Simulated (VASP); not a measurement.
# WS2 in VASP: further runs, part 2 of 2

VASP 6.6.1. Earlier steps stand in the parts before.

## 4. Relaxation of the atoms, PBEsol+D3(BJ) (equal strain along all axes, cell held: -2.0 %)

Input file INCAR:

```
ALGO = Normal ; EDIFF = 1E-7
EDIFFG = -0.008 ; ENCUT = 520
GGA = PS ; IBRION = 2
ISIF = 2 ; ISMEAR = 0
IVDW = 12 ; KPAR = 2
LASPH = True ; LCHARG = False
LREAL = False ; LWAVE = False
NELM = 60 ; NSW = 60
PREC = Accurate ; SIGMA = 0.02
```

Input file KPOINTS:

```
k-points
0
Gamma
  12 12 4
```

Input file POSCAR:

```
WS2
1.0
    3.0522995749      0.0000000000      0.0000000000
   -1.5261497875      2.6433689719      0.0000000000
    0.0000000000      0.0000000000     11.5415276787
W S
2 4
Direct
    0.3333333333      0.6666666667      0.7499440412
    0.6666666667      0.3333333333      0.2500559588
    0.3333333333      0.6666666667      0.1144419322
    0.6666666667      0.3333333333      0.6143293021
    0.3333333333      0.6666666667      0.3856706979
    0.6666666667      0.3333333333      0.8855580678
```

Potentials or basis: VASP PAW PBE potentials, release 64 (W_sv, S).

On the command line:

```sh
cat potpaw_PBE.64/W_sv/POTCAR potpaw_PBE.64/S/POTCAR > POTCAR
mpirun -np 2 vasp_std > vasp.out
```

OUTCAR:

```text
EDIFF = 1E-7
   EDIFFG = -0.008
   ENCUT = 520
   GGA = PS
   IBRION = 2
   ISIF = 2
   ISMEAR = 0
   IVDW = 12
   LASPH = True
   LREAL = False
   NELM = 60
   NSW = 60
   PREC = Accurate
 IVDW          = 12

 ion  position               nearest neighbor table
   1  0.333  0.667  0.750-   6 2.36   6 2.36   6 2.36   4 2.36   4 2.36   4 2.36
   2  0.667  0.333  0.250-   3 2.36   3 2.36   3 2.36   5 2.36   5 2.36   5 2.36
   3  0.333  0.667  0.114-   2 2.36   2 2.36   2 2.36
   4  0.667  0.333  0.614-   1 2.36   1 2.36   1 2.36
   5  0.333  0.667  0.386-   2 2.36   2 2.36   2 2.36
   6  0.667  0.333  0.886-   1 2.36   1 2.36   1 2.36

  LATTYP: Found a hexagonal cell.
 ALAT       =     3.0522995749
 C/A-ratio  =     3.7812565233

  Lattice vectors:

 A1 = (   3.0522995749,   0.0000000000,   0.0000000000)
 A2 = (  -1.5261497875,   2.6433689719,   0.0000000000)
 A3 = (   0.0000000000,   0.0000000000,  11.5415276787)

Analysis of symmetry for initial positions (statically):
=====================================================================
 Subroutine PRICEL returns:
 Original cell was already a primitive cell.

 Routine SETGRP: Setting up the symmetry group for a
 hexagonal supercell.

 Subroutine GETGRP returns: Found 12 space group operations
 (whereof 12 operations were pure point group operations)
 out of a pool of 24 trial point group operations.

The static configuration has the point symmetry D_3d.

Analysis of symmetry for dynamics (positions and initial velocities):
=====================================================================
 Subroutine PRICEL returns:
 Original cell was already a primitive cell.

 Routine SETGRP: Setting up the symmetry group for a
 hexagonal supercell.

 Subroutine GETGRP returns: Found 12 space group operations
 (whereof 12 operations were pure point group operations)
 out of a pool of 24 trial point group operations.

The dynamic configuration has the point symmetry D_3d.

 Subroutine INISYM returns: Found 12 space group operations
 (whereof 12 operations are pure point group operations),
 and found     1 'primitive' translations

----------------------------------------------------------------------------------------

                                     Primitive cell

  volume of cell :      93.1211

  direct lattice vectors                    reciprocal lattice vectors
     3.052299575  0.000000000  0.000000000     0.327621839  0.189152557  0.000000000
    -1.526149788  2.643368972  0.000000000     0.000000000  0.378305114  0.000000000
     0.000000000  0.000000000 11.541527679     0.000000000  0.000000000  0.086643643

  length of vectors
     3.052299575  3.052299575 11.541527679     0.378305114  0.378305114  0.086643643

  position of ions in fractional coordinates (direct lattice)
     0.333333333  0.666666667  0.749944041
     0.666666667  0.333333333  0.250055959
     0.333333333  0.666666667  0.114441932
     0.666666667  0.333333333  0.614329302
     0.333333333  0.666666667  0.385670698
     0.666666667  0.333333333  0.885558068

  ion indices of the primitive-cell ions
   primitive index   ion index
                 1           1
                 2           2
                 3           3
                 4           4
                 5           5
                 6           6

----------------------------------------------------------------------------------------

 KPOINTS: k-points

Automatic generation of k-mesh.
 Grid dimensions read from file:
 generate k-points for:   12   12    4

 Generating k-lattice:

  Cartesian coordinates                     Fractional coordinates (reciprocal lattice)
     0.027301820  0.015762713  0.000000000     0.083333333 -0.000000000  0.000000000
     0.000000000  0.031525426  0.000000000     0.000000000  0.083333333  0.000000000
     0.000000000  0.000000000  0.021660911     0.000000000  0.000000000  0.250000000

  Length of vectors
     0.031525426  0.031525426  0.021660911

  Shift w.r.t. Gamma in fractional coordinates (k-lattice)
     0.000000000  0.000000000  0.000000000

 Subroutine IBZKPT returns following result:
 ===========================================

 Found     69 irreducible k-points:

 Following reciprocal coordinates:
            Coordinates               Weight
  0.000000  0.000000  0.000000      1.000000
  0.083333 -0.000000  0.000000      6.000000
  0.166667 -0.000000  0.000000      6.000000
  0.250000 -0.000000  0.000000      6.000000
  0.333333  0.000000  0.000000      6.000000
  0.416667 -0.000000  0.000000      6.000000
[... 16 lines left out ...]
  0.166667 -0.000000  0.250000      6.000000
  0.000000  0.166667  0.250000      6.000000
 [... further k-points ...]
   k-points           NKPTS =     69   k-points in BZ     NKDIM =     69   number of bands    NBANDS=     31
   number of dos      NEDOS =    301   number of ions     NIONS =      6
   total plane-waves  NPLWV =  51840
   dimension x,y,z NGX =    24 NGY =   24 NGZ =   90
   dimension x,y,z NGXF=    48 NGYF=   48 NGZF=  180
   ions per type =               2   4
   NGX,Y,Z   is equivalent  to a cutoff of  13.07, 13.07, 12.96 a.u.
   NGXF,Y,Z  is equivalent  to a cutoff of  26.14, 26.14, 25.93 a.u.
 SYSTEM =  unknown system
   PREC   = accura    normal or accurate (medium, high low for compatibility)
   ISTART =      0    job   : 0-new  1-cont  2-samecut
   ICHARG =      2    charge: 1-file 2-atom 10-const
   ISPIN  =      1    spin polarized calculation?
   LNONCOLLINEAR =      F non collinear calculations
   LSORBIT =      F    spin-orbit coupling
   LASPH  =      T    aspherical Exc in radial PAW
   ENCUT  =  520.0 eV  38.22 Ry    6.18 a.u.   5.68  5.68 21.46*2*pi/ulx,y,z
   NELM   =     60;   NELMIN=  2; NELMDL= -5     # of ELM steps
   EDIFF  = 0.1E-06   stopping-criterion for ELM
   LREAL  =      F    real-space projection
   EDIFFG = -.8E-02   stopping-criterion for IOM
   NSW    =     60    number of steps for IOM
   IBRION =      2    ionic relax: 0-MD 1-quasi-New 2-CG
   NFREE  =      1    steps in history (QN), initial steepest desc. (CG)
   ISIF   =      2    stress and relaxation
   ISYM   =      2    0-nonsym 1-usesym 2-fastsym
   POTIM  = 0.5000    time-step for ionic-motion
   TEBEG  =    0.0;   TEEND  =   0.0 temperature during run
   PSTRESS=    0.0 pullay stress
   NELECT =      52.0000    total number of electrons
   NUPDOWN=      -1.0000    fix difference up-down
   EMIN   =  10.00;   EMAX   =-10.00  energy-range for DOS
   EFERMI =   0.00;   METHOD = LEGACY
   ISMEAR =     0;   SIGMA  =   0.02  broadening in eV -4-tet -1-fermi 0-gaus
   EFERMI_NEDOS =   21; number of points for ismear=-14 and -15
   IALGO  =     38    algorithm
   IMIX   =      4    mixing-type and parameters
     AMIX     =   0.40;   BMIX     =  1.00
     AMIX_MAG =   1.60;   BMIX_MAG =  1.00
  volume/ion in A,a.u.               =      15.52       104.74
  Fermi-wavevector in a.u.,A,eV,Ry     =   1.348114  2.547566 24.727373  1.817411
  Thomas-Fermi vector in A             =   2.475809
   LORBIT       =      0    0 simple, 1 ext, 2 COOP (PROOUT), +10 PAW based schemes
   GGA     = PS    functional components
   LHFCALC =     F    Hartree Fock is set to
   AEXX    =    0.0000 exact exchange contribution
   IVDW    =    12    specifies the selected vdW correction
   LEPSILON=     F    determine dielectric tensor
   LRPA    =     F    only Hartree local field effects (RPA)
 conjugate gradient relaxation of ions
 non-spin polarized calculation
 Gauss-broadening in eV      SIGMA  =   0.02
  energy-cutoff  :      520.00
  volume of cell :       93.12
 maximum number of plane-waves:      2526
 NGX is ok and might be reduce to    24
   NGX = 11   NGY = 11   NGZ = 43

--------------------------------------- Ionic step        1  -------------------------------------------

 number of electron      52.0000011 magnetization

 Free energy of the ion-electron system (eV)
  ---------------------------------------------------
  ext. energy  EPLUGINS =         0.00000000
  ---------------------------------------------------
  free energy    TOTEN  =       -50.14123416 eV

  energy without entropy =      -50.14123416  energy(sigma->0) =      -50.14123416

------------------------ aborting loop because EDIFF is reached ----------------------------------------

 Edisp (eV)   -2.65812

 E8    (eV) :    -1.7256
[... 79 lines left out ...]
--------------------------------------- Ionic step        3  -------------------------------------------

 number of electron      52.0000006 magnetization

 Free energy of the ion-electron system (eV)
  ---------------------------------------------------
  ext. energy  EPLUGINS =         0.00000000
  ---------------------------------------------------
  free energy    TOTEN  =       -50.16954143 eV

  energy without entropy =      -50.16954143  energy(sigma->0) =      -50.16954143

 E-fermi :   9.4892     XC(G=0): -11.9442

 val. band max:        9.2921094946   @ k =   0.0000   0.0000   0.0000
 cond. band min:       9.7954042059   @ k =   0.1667   0.1667   0.0000
 fundamental gap:      0.5032947113
 Fermi energy:         9.4891961861

 k-point     1 :       0.0000    0.0000    0.0000
  band No.  band energies     occupation
      1     -65.2702      2.00000
      2     -65.2702      2.00000
      3     -29.6354      2.00000
      4     -29.6352      2.00000
      5     -29.3219      2.00000
      6     -29.3219      2.00000
[... 805 lines left out ...]
     30      11.5582      0.00000
     31      11.6870      0.00000

 [... further k-points ...]

------------------------ aborting loop because EDIFF is reached ----------------------------------------

 Edisp (eV)   -2.65960

 E8    (eV) :    -1.7268
[... 29 lines left out ...]
  FREE ENERGIE OF THE ION-ELECTRON SYSTEM (eV)
  ---------------------------------------------------
  free  energy   TOTEN  =       -52.8291454829 eV

  energy  without entropy=      -52.8291454829  energy(sigma->0) =      -52.82914548

 reached required accuracy - stopping structural energy minimisation
```

Run time: 92 s. Hardware: 2 MPI ranks of Intel Xeon 6975P-C (Granite Rapids), shared host; peak memory 0.33 GiB.

Results:

```yaml
Free_energy: -52.8291 eV
Energy_gained_by_relaxing: 5.0 meV/atom
Ionic_steps: 3
Pressure_after_relaxing: 6.5 GPa
Band_gap_on_the_k_mesh: 0.50 eV (least direct gap 1.77 eV)
Dispersion_energy_per_atom: -0.443 eV
```

The path:
```tsv
step	energy change (eV)	largest force (eV/Å)	pressure (GPa)
1	0.0000	0.6001	9.84
2	-0.0291	0.0870	6.08
3	-0.0298	0.0017	6.55
```

Final structure:
```
W S
1.0
     3.05230    0.00000    0.00000
    -1.52615    2.64337    0.00000
     0.00000    0.00000   11.54153
W S
2 4
Direct
  0.33333 0.66667 0.74995
  0.66667 0.33333 0.25005
  0.33333 0.66667 0.11226
  0.66667 0.33333 0.61216
  0.33333 0.66667 0.38784
  0.66667 0.33333 0.88774
```

Caveat: the cell differs from its parent crystal (equal strain along all axes, cell held: -2.0 %); the PAW data sets were made with another functional, which shifts forces and pressure a little; spin-orbit coupling is left out, which moves the levels of the heavy elements. A k mesh can miss the band edges.

## 5. Single point, PBEsol+D3(BJ)

This run uses another cell than the first one, of 16.49 Å³/atom.

Input file INCAR:

```
SYSTEM = WS2
PREC     = Accurate       ! precision mode
ENCUT    = 520            ! plane-wave cutoff, eV
EDIFF    = 1E-6           ! SCF threshold, eV
ISMEAR   = 0              ! smearing method
SIGMA    = 0.02           ! smearing width, eV
LREAL    = .FALSE.        ! projectors in reciprocal space
LASPH    = .TRUE.         ! aspherical terms in the spheres
NELM     = 100            ! most SCF steps
ALGO     = Normal         ! electronic algorithm
ISIF     = 2              ! what is computed and relaxed
LWAVE    = .FALSE.        ! write WAVECAR
LCHARG   = .FALSE.        ! write CHGCAR
GGA      = PS             ! functional
IVDW     = 12             ! dispersion correction
NBANDS   = 35             ! bands
```

Input file KPOINTS:

```
regular mesh
0
G
  12 12 4
  0 0 0
```

Input file POSCAR:

```
WS2
1.0
    3.1147449149      0.0000000000      0.0000000000
   -1.5573724574      2.6974482226      0.0000000000
    0.0000000000      0.0000000000     11.7733990136
W S
2 4
Direct
    0.3333333333      0.6666666667      0.7499973290
    0.6666666667      0.3333333333      0.2500026710
    0.3333333333      0.6666666667      0.1164676246
    0.6666666667      0.3333333333      0.6164625732
    0.3333333333      0.6666666667      0.3835374268
    0.6666666667      0.3333333333      0.8835323754
```

Potentials or basis: VASP PAW PBE potentials, release 64 (W_sv, S).

On the command line:

```sh
cat potpaw_PBE.64/W_sv/POTCAR potpaw_PBE.64/S/POTCAR > POTCAR
mpirun -np 1 vasp_std > vasp.out
```

OUTCAR:

```text
SYSTEM = WS2
   PREC = Accurate
   ENCUT = 520
   EDIFF = 1E-6
   ISMEAR = 0
   LREAL = .FALSE.
   LASPH = .TRUE.
   NELM = 100
   ISIF = 2
   GGA = PS
   IVDW = 12
 IVDW          = 12

 ion  position               nearest neighbor table
   1  0.333  0.667  0.750-   4 2.39   4 2.39   4 2.39   6 2.39   6 2.39   6 2.39
   2  0.667  0.333  0.250-   5 2.39   5 2.39   5 2.39   3 2.39   3 2.39   3 2.39
   3  0.333  0.667  0.116-   2 2.39   2 2.39   2 2.39
   4  0.667  0.333  0.616-   1 2.39   1 2.39   1 2.39
   5  0.333  0.667  0.384-   2 2.39   2 2.39   2 2.39
   6  0.667  0.333  0.884-   1 2.39   1 2.39   1 2.39
[... 1123 lines left out ...]
  -------------------------------------------------------------------------------------
  Total       0.07253     0.07253     0.10046     0.00000     0.00000    -0.00000
  in kB       1.17477     1.17477     1.62716     0.00000     0.00000    -0.00000
  external pressure =        1.33 kB  Pullay stress =        0.00 kB

 VOLUME and BASIS-vectors are now :
 -----------------------------------------------------------------------------
  energy-cutoff  :      520.00
  volume of cell :       98.92
      direct lattice vectors                 reciprocal lattice vectors
     3.114744915  0.000000000  0.000000000     0.321053578  0.185360370  0.000000000
    -1.557372457  2.697448223  0.000000000     0.000000000  0.370720740  0.000000000
     0.000000000  0.000000000 11.773399014     0.000000000  0.000000000  0.084937239

 POSITION                                       TOTAL-FORCE (eV/Angst)
 -----------------------------------------------------------------------------------
     -0.00000      1.79830      8.83002        -0.000000      0.000000      0.000092
      1.55737      0.89915      2.94338         0.000000      0.000000     -0.000092
     -0.00000      1.79830      1.37122         0.000000      0.000000     -0.019882
      1.55737      0.89915      7.25786        -0.000000      0.000000     -0.019854
     -0.00000      1.79830      4.51554         0.000000      0.000000      0.019854
      1.55737      0.89915     10.40218         0.000000      0.000000      0.019882
 -----------------------------------------------------------------------------------
    total drift:                                0.000000      0.000000      0.000000

  FREE ENERGIE OF THE ION-ELECTRON SYSTEM (eV)
  ---------------------------------------------------
  free  energy   TOTEN  =       -52.9453149280 eV

  energy  without entropy=      -52.9453149280  energy(sigma->0) =      -52.94531493
```

stdout:

```text
POSCAR found type information on POSCAR W S
 POSCAR found :  2 types and       6 ions
 scaLAPACK will be used
 -----------------------------------------------------------------------------
|                                                                             |
|                                                                             |
|     You enforced a specific xc type in the INCAR file but a different       |
|     I HOPE YOU KNOW WHAT YOU ARE DOING!                                     |
|                                                                             |
 -----------------------------------------------------------------------------

 LDA part: xc-table for (Slater+PW92), standard interpolation
 POSCAR, INCAR and KPOINTS ok, starting setup
 FFT: planning ... GRIDC
 FFT: planning ... GRID_SOFT
 FFT: planning ... GRID
 WAVECAR not read
 entering main loop
```

It took 4 min on 1 thread of Intel Xeon 6975P-C (Granite Rapids), shared host; peak memory 0.35 GiB.

Results:

| Item | Value |
| --- | --- |
| Free energy | -52.9453 eV |
| Pressure | 0.1 GPa |
| Largest force | 0.020 eV/Å |
| Band gap on the k mesh | 0.68 eV (least direct gap 1.93 eV) |
| Dispersion energy per atom | -0.416 eV |

Forces in eV/Å, atoms in the order of the input:
```
W    0.000  0.000  0.000
W    0.000  0.000  0.000
S    0.000  0.000 -0.020
S    0.000  0.000 -0.020
S    0.000  0.000  0.020
S    0.000  0.000  0.020
```

Caveat: the PAW data sets were made with another functional, which shifts forces and pressure a little; spin-orbit coupling is left out, which moves the levels of the heavy elements. A k mesh can miss the band edges.

## 6. Overview

```csv
task,cell,gap on the mesh (eV),pressure (GPa),largest force (eV/Å)
single point,"a = 3.177, b = 3.177, c = 11.636 Å, angles 90.0, 90.0, 120.0°, 6 atoms, atomic positions A",0.66,-3.6,0.04
relaxation of the atoms,"atoms relaxed from a = 3.021, b = 3.021, c = 11.424 Å, angles 90.0, 90.0, 120.0°, 6 atoms, atomic positions B",0.40,10.6,0.01
relaxation of the atoms,"atoms relaxed from a = 3.052, b = 3.052, c = 11.542 Å, angles 90.0, 90.0, 120.0°, 6 atoms, atomic positions C",0.50,6.5,-
single point,"a = 3.115, b = 3.115, c = 11.773 Å, angles 90.0, 90.0, 120.0°, 6 atoms, atomic positions D",0.68,0.1,0.02
```

Alike in all rows: level PBEsol+D3(BJ); potentials or basis VASP PAW PBE potentials, release 64 (W_sv, S); no spin polarisation; k mesh 12 × 12 × 4; cutoff (eV) 520; smearing gaussian 0.02 eV.

Caveats: the PAW data sets were made with another functional, which shifts forces and pressure a little; spin-orbit coupling is left out, which moves the levels of the heavy elements; the stress differs along the axes, from -6 to 1 GPa (at least some runs).

Total energies depend on the potentials used, so only differences within one code and one set of settings carry meaning.
